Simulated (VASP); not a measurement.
System: SiS2, a slab with vacuum.

```xyz
3
Lattice="3.4601 0.0000 0.0000 -1.7301 2.9966 0.0000 0.0000 0.0000 18.0000" Properties=species:S:1:pos:R:3 pbc="T T T"
Si    0.0000    0.0000    9.0000
S     0.0000    1.9977   10.2702
S     1.7301    0.9989    7.7298
```

Base run:

```yaml
Program: VASP 6.6.1
Functional: HSE06
Potentials_or_basis: VASP PAW PBE potentials, release 64 (Si, S)
Cutoff: 400 eV
k_mesh: 6 × 6 × 1
Occupations: fermi-dirac, width 0.05 eV
Spin: no spin polarisation
```

Its results: band gap on the k mesh 2.44 eV (least direct gap 2.81 eV); largest force 0.234 eV/Å.

Problem. The run is repeated on the same cell with these changes: functional from HSE06 to r2SCAN; cutoff from 400 eV to 440 eV. What comes out?

Solution. Band gap on the k mesh 1.87 eV (least direct gap 2.30 eV); largest force 0.008 eV/Å.

Caveats: there is no dipole correction, which matters where the two faces differ; the PAW data sets were made with another functional, which shifts forces and pressure a little.

A k mesh can miss the band edges.

Wall times with 3 atoms in the input: r2SCAN single point, 83 s; HSE06 single point, 4.3 min. They ran on one MPI rank of Intel Xeon (Emerald Rapids). Launch command: `mpirun -np 1 vasp_std > vasp.out`. Each time covers all that its run computed. The hosts were shared with other jobs, which can slow a run.
